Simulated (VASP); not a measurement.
# LaB6 (Pm-3m) in VASP: further runs

LaB6 is run at these levels: PBE; tasks: single point.

Program: VASP 6.6.1. These are calculated values, not measurements. Logs are shortened: lines on timing, memory, paths and dates and some standing lists are left out, and cuts for length are marked.

**1. The cell of the first run**

Symmetry: Pm-3m, No. 221, cubic system. The conventional cell has a = 4.155 Å, b = 4.155 Å, c = 4.155 Å, α = 90.00°, β = 90.00°, γ = 90.00°. La (site symmetry m-3m) has 24 B at 3.05 Å and 6 La at 4.15 Å within 4.2 Å. B (site symmetry 4mm) has 5 B at 1.66 to 1.76 Å within 2.2 Å.

**2. Single point, PBE**

INCAR

```
  PREC = Accurate
  ENCUT = 500
  EDIFF = 1E-6
  ISMEAR = 0
  SIGMA = 0.05
  LREAL = F
  LASPH = T
  NELM = 200
  ALGO = Normal
  ISIF = 2
  LWAVE = F
  LCHARG = T
  GGA = PE
  LELF = T
  LVHAR = T
  NBANDS = 24
  GGA_COMPAT = F
  LMAXMIX = 6
```

KPOINTS

```
regular mesh
0
Gamma
  10 10 10
```

POSCAR

```
LaB6
1.0
    4.1549734142      0.0000000000      0.0000000000
    0.0000000000      4.1549734142      0.0000000000
    0.0000000000      0.0000000000      4.1549734142
La B
1 6
Direct
    0.0000000000      0.0000000000      0.0000000000
    0.1998455931      0.5000000000      0.5000000000
    0.8001544069      0.5000000000      0.5000000000
    0.5000000000      0.5000000000      0.1998455931
    0.5000000000      0.5000000000      0.8001544069
    0.5000000000      0.1998455931      0.5000000000
    0.5000000000      0.8001544069      0.5000000000
```

Potentials or basis: VASP PAW PBE potentials, release 64 (La, B).

Command:

```console
cat potpaw_PBE.64/La/POTCAR potpaw_PBE.64/B/POTCAR > POTCAR
mpirun -np 1 vasp_std > vasp.out
```

OUTCAR:

```text
PREC = Accurate
   ENCUT = 500
   EDIFF = 1E-6
   ISMEAR = 0
   LREAL = F
   LASPH = T
   NELM = 200
   ISIF = 2
   GGA = PE

 ion  position               nearest neighbor table
   1  0.000  0.000  0.000-
   2  0.200  0.500  0.500-   3 1.66   4 1.76   5 1.76   6 1.76   7 1.76
   3  0.800  0.500  0.500-   2 1.66   4 1.76   5 1.76   6 1.76   7 1.76
   4  0.500  0.500  0.200-   5 1.66   3 1.76   2 1.76   6 1.76   7 1.76
   5  0.500  0.500  0.800-   4 1.66   3 1.76   2 1.76   6 1.76   7 1.76
   6  0.500  0.200  0.500-   7 1.66   3 1.76   4 1.76   5 1.76   2 1.76
   7  0.500  0.800  0.500-   6 1.66   3 1.76   4 1.76   5 1.76   2 1.76

  LATTYP: Found a simple cubic cell.
 ALAT       =     4.1549734142

  Lattice vectors:

 A1 = (   4.1549734142,   0.0000000000,   0.0000000000)
 A2 = (   0.0000000000,   4.1549734142,   0.0000000000)
 A3 = (   0.0000000000,   0.0000000000,   4.1549734142)

Analysis of symmetry for initial positions (statically):
=====================================================================
 Subroutine PRICEL returns:
 Original cell was already a primitive cell.

 Routine SETGRP: Setting up the symmetry group for a
 simple cubic supercell.

 Subroutine GETGRP returns: Found 48 space group operations
 (whereof 48 operations were pure point group operations)
 out of a pool of 48 trial point group operations.

The static configuration has the point symmetry O_h .

Analysis of symmetry for dynamics (positions and initial velocities):
=====================================================================
 Subroutine PRICEL returns:
 Original cell was already a primitive cell.

 Routine SETGRP: Setting up the symmetry group for a
 simple cubic supercell.

 Subroutine GETGRP returns: Found 48 space group operations
 (whereof 48 operations were pure point group operations)
 out of a pool of 48 trial point group operations.

The dynamic configuration has the point symmetry O_h .

 Subroutine INISYM returns: Found 48 space group operations
 (whereof 48 operations are pure point group operations),
 and found     1 'primitive' translations

----------------------------------------------------------------------------------------

                                     Primitive cell

  volume of cell :      71.7306

  direct lattice vectors                    reciprocal lattice vectors
[... 95 lines left out ...]
   ENCUT  =  500.0 eV  36.75 Ry    6.06 a.u.   7.58  7.58  7.58*2*pi/ulx,y,z
   NELM   =    200;   NELMIN=  2; NELMDL= -5     # of ELM steps
   EDIFF  = 0.1E-05   stopping-criterion for ELM
   LREAL  =      F    real-space projection
   EDIFFG = 0.1E-04   stopping-criterion for IOM
   NSW    =      0    number of steps for IOM
   IBRION =     -1    ionic relax: 0-MD 1-quasi-New 2-CG
   NFREE  =      0    steps in history (QN), initial steepest desc. (CG)
   ISIF   =      2    stress and relaxation
   ISYM   =      2    0-nonsym 1-usesym 2-fastsym
   POTIM  = 0.5000    time-step for ionic-motion
   TEBEG  =    0.0;   TEEND  =   0.0 temperature during run
   PSTRESS=    0.0 pullay stress
   NELECT =      29.0000    total number of electrons
   NUPDOWN=      -1.0000    fix difference up-down
   EMIN   =  10.00;   EMAX   =-10.00  energy-range for DOS
   EFERMI =   0.00;   METHOD = LEGACY
   ISMEAR =     0;   SIGMA  =   0.05  broadening in eV -4-tet -1-fermi 0-gaus
   EFERMI_NEDOS =   21; number of points for ismear=-14 and -15
   IALGO  =     38    algorithm
   IMIX   =      4    mixing-type and parameters
     AMIX     =   0.40;   BMIX     =  1.00
     AMIX_MAG =   1.60;   BMIX_MAG =  1.00
  volume/ion in A,a.u.               =      10.25        69.15
  Fermi-wavevector in a.u.,A,eV,Ry     =   1.210522  2.287554 19.937471  1.465363
  Thomas-Fermi vector in A             =   2.346066
   LORBIT       =      0    0 simple, 1 ext, 2 COOP (PROOUT), +10 PAW based schemes
   GGA     = PE    functional components
   LHFCALC =     F    Hartree Fock is set to
   AEXX    =    0.0000 exact exchange contribution
   IVDW    =     0    specifies the selected vdW correction
   LEPSILON=     F    determine dielectric tensor
   LRPA    =     F    only Hartree local field effects (RPA)
 non-spin polarized calculation
 Gauss-broadening in eV      SIGMA  =   0.05
  energy-cutoff  :      500.00
  volume of cell :       71.73
 maximum number of plane-waves:      1856
   NGX = 15   NGY = 15   NGZ = 15

 number of electron      29.0000001 magnetization

 Free energy of the ion-electron system (eV)
  ---------------------------------------------------
  ext. energy  EPLUGINS =         0.00000000
  ---------------------------------------------------
  free energy    TOTEN  =       -49.04299442 eV

  energy without entropy =      -49.04149918  energy(sigma->0) =      -49.04224680

 E-fermi :   8.5813     XC(G=0): -11.2583

 val. band max:        8.4738191950   @ k =   0.5000   0.3000   0.1000
 cond. band min:       8.5996841567   @ k =   0.4000   0.3000   0.1000
 fundamental gap:      0.1258649617
 Fermi energy:         8.5812940068

 k-point     1 :       0.0000    0.0000    0.0000
  band No.  band energies     occupation
      1     -24.5010      2.00000
      2      -8.2276      2.00000
      3      -8.2276      2.00000
      4      -8.2276      2.00000
      5      -6.9613      2.00000
      6       0.6657      2.00000
[... 637 lines left out ...]
     23      11.0339      0.00000
     24      11.1031      0.00000

 [... further k-points ...]
[... 5 lines left out ...]
  --------------------------------------------------------------------------------------
  -------------------------------------------------------------------------------------
  Total       -0.0251372     -0.0251372     -0.0251372      0.0000000      0.0000000      0.0000000
  in kB       -0.5614640     -0.5614640     -0.5614640      0.0000000      0.0000000      0.0000000
  external PRESSURE =      -0.5614640 kB  Pullay stress =       0.0000000 kB

 VOLUME and BASIS-vectors are now :
 -----------------------------------------------------------------------------
  energy-cutoff  :      500.00
  volume of cell :       71.73
      direct lattice vectors                 reciprocal lattice vectors
     4.154973414  0.000000000  0.000000000     0.240675427  0.000000000  0.000000000
     0.000000000  4.154973414  0.000000000     0.000000000  0.240675427  0.000000000
     0.000000000  0.000000000  4.154973414     0.000000000  0.000000000  0.240675427

 POSITION                                       TOTAL-FORCE (eV/Angst)
 -----------------------------------------------------------------------------------
      0.00000      0.00000      0.00000        -0.000000      0.000000     -0.000000
      0.83035      2.07749      2.07749        -0.023839     -0.000000      0.000000
      3.32462      2.07749      2.07749         0.023839      0.000000     -0.000000
      2.07749      2.07749      0.83035        -0.000000     -0.000000     -0.023839
      2.07749      2.07749      3.32462         0.000000      0.000000      0.023839
      2.07749      0.83035      2.07749         0.000000     -0.023839      0.000000
      2.07749      3.32462      2.07749        -0.000000      0.023839     -0.000000
 -----------------------------------------------------------------------------------
    total drift:                                0.000000      0.000000      0.000000

  FREE ENERGIE OF THE ION-ELECTRON SYSTEM (eV)
  ---------------------------------------------------
  free  energy   TOTEN  =       -49.0429944211 eV

  energy  without entropy=      -49.0414991837  energy(sigma->0) =      -49.04224680
```

stdout:

```text
POSCAR found type information on POSCAR LaB
 POSCAR found :  2 types and       7 ions
 scaLAPACK will be used
 LDA part: xc-table for (Slater+PW92), standard interpolation
 POSCAR, INCAR and KPOINTS ok, starting setup
 FFT: planning ... GRIDC
 FFT: planning ... GRID_SOFT
 FFT: planning ... GRID
 WAVECAR not read
 entering main loop
```

Wall time 92 s (1 thread of Intel Xeon 8481C, shared host); peak memory 0.24 GiB.

Results:

* Free energy: -49.0430 eV
* Pressure: -0.1 GPa
* Largest force: 0.024 eV/Å
* Band gap on the k mesh: zero (an odd number of electrons rules out a gap without spin polarisation)

Forces on the atoms (eV/Å):
```
La   0.000  0.000  0.000
B   -0.024  0.000  0.000
B    0.024  0.000  0.000
B    0.000  0.000 -0.024
B    0.000  0.000  0.024
B    0.000 -0.024  0.000
B    0.000  0.024  0.000
```

Levels at points of the mesh, in eV from the Fermi level:
```csv
k point,band 11,band 12,band 13,band 14,band 15,band 16,band 17,band 18
"(0.00, 0.00, 0.00)",-6.97,-1.87,-1.87,-1.87,0.20,0.20,0.20,1.50
"(0.50, 0.00, 0.00)",-3.47,-3.47,-3.20,-2.47,-1.49,1.45,1.56,1.56
"(0.50, 0.50, 0.00)",-4.45,-4.45,-2.89,-2.89,1.01,1.01,1.92,1.95
"(0.50, 0.50, 0.50)",-4.72,-2.40,-2.40,-2.40,1.45,1.74,1.74,1.74
```

Caveat: spin-orbit coupling is left out, which moves the levels of the heavy elements; an odd number of electrons without spin polarisation forces a metal; a magnetic or distorted state may lie lower.

**3. Single point, PBE**

INCAR

```
SYSTEM = LaB6
  PREC = Accurate
  ENCUT = 500
  EDIFF = 1E-6
  ISMEAR = 1
  SIGMA = 0.025
  LREAL = .FALSE.
  LASPH = .TRUE.
  NELM = 200
  ALGO = Normal
  ISIF = 2
  LWAVE = .FALSE.
  LCHARG = .FALSE.
  GGA = PE
  NBANDS = 24
  GGA_COMPAT = .FALSE.
  LMAXMIX = 6
```

KPOINTS

```
regular mesh
0
G
  8 8 8
  0 0 0
```

POSCAR is that of step 2.

Potentials or basis: VASP PAW PBE potentials, release 64 (La, B).

Command:

```console
cat potpaw_PBE.64/La/POTCAR potpaw_PBE.64/B/POTCAR > POTCAR
mpirun -np 1 vasp_std > vasp.out
```

It took 55 s on 1 thread of Intel Xeon 8481C, shared host; peak memory 0.21 GiB.

The run converged. Its results:

| Quantity | Value |
| --- | --- |
| Free energy | -49.0514 eV |
| Pressure | -0.1 GPa |
| Largest force | 0.016 eV/Å |
| Band gap on the k mesh | zero (an odd number of electrons rules out a gap without spin polarisation) |

Forces in eV/Å, atoms in the order of the input:
```
La   0.000  0.000  0.000
B   -0.016  0.000  0.000
B    0.016  0.000  0.000
B    0.000  0.000 -0.016
B    0.000  0.000  0.016
B    0.000 -0.016  0.000
B    0.000  0.016  0.000
```

Levels at points of the mesh, in eV from the Fermi level:
```
           k point  band 11  band 12  band 13  band 14  band 15  band 16  band 17  band 18
(0.00, 0.00, 0.00)    -6.91    -1.81    -1.81    -1.81     0.26     0.26     0.26     1.56
(0.50, 0.00, 0.00)    -3.41    -3.41    -3.14    -2.42    -1.43     1.50     1.62     1.62
(0.50, 0.50, 0.00)    -4.39    -4.39    -2.84    -2.84     1.06     1.06     1.97     2.00
(0.50, 0.50, 0.50)    -4.67    -2.35    -2.35    -2.35     1.50     1.79     1.79     1.79
```

Caveat: spin-orbit coupling is left out, which moves the levels of the heavy elements; an odd number of electrons without spin polarisation forces a metal; a magnetic or distorted state may lie lower.

The gap in the log of VASP goes by the Fermi energy; the results here count the filled bands.